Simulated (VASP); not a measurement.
Input of a VASP 6.6.1 run:

File INCAR:

```
ALGO = Normal
EDIFF = 1E-6
ENCUT = 600
GGA = PE
GGA_COMPAT = False
ISIF = 2
ISMEAR = -1
LASPH = True
LCHARG = False
LREAL = False
LWAVE = False
NBANDS = 10
NELM = 120
PREC = Accurate
SIGMA = 0.08
```

Contents of KPOINTS:

```
k-points
0
Gamma
  23 23 23
```

POSCAR

```
F
1.0
   -1.0817456335      1.0817456335      1.0817456335
    1.0817456335     -1.0817456335      1.0817456335
    1.0817456335      1.0817456335     -1.0817456335
F
1
Direct
    0.0000000000      0.0000000000      0.0000000000
```

Potentials or basis: VASP PAW PBE potentials, release 64 (F).

Launch:

```console
$ cat potpaw_PBE.64/F/POTCAR > POTCAR
$ mpirun -np 1 vasp_std > vasp.out
```

What does it give for the pressure?

219.2 GPa.

What does it give for the band gap on the k mesh?

Zero (an odd number of electrons rules out a gap without spin polarisation).

Caveat: the cell stands under pressure; an odd number of electrons without spin polarisation forces a metal; a magnetic or distorted state may lie lower.

Run time: the PBE single point behind this took 11 s of wall time on one MPI rank of Intel Xeon 8481C. The host was shared, so the time is rough.
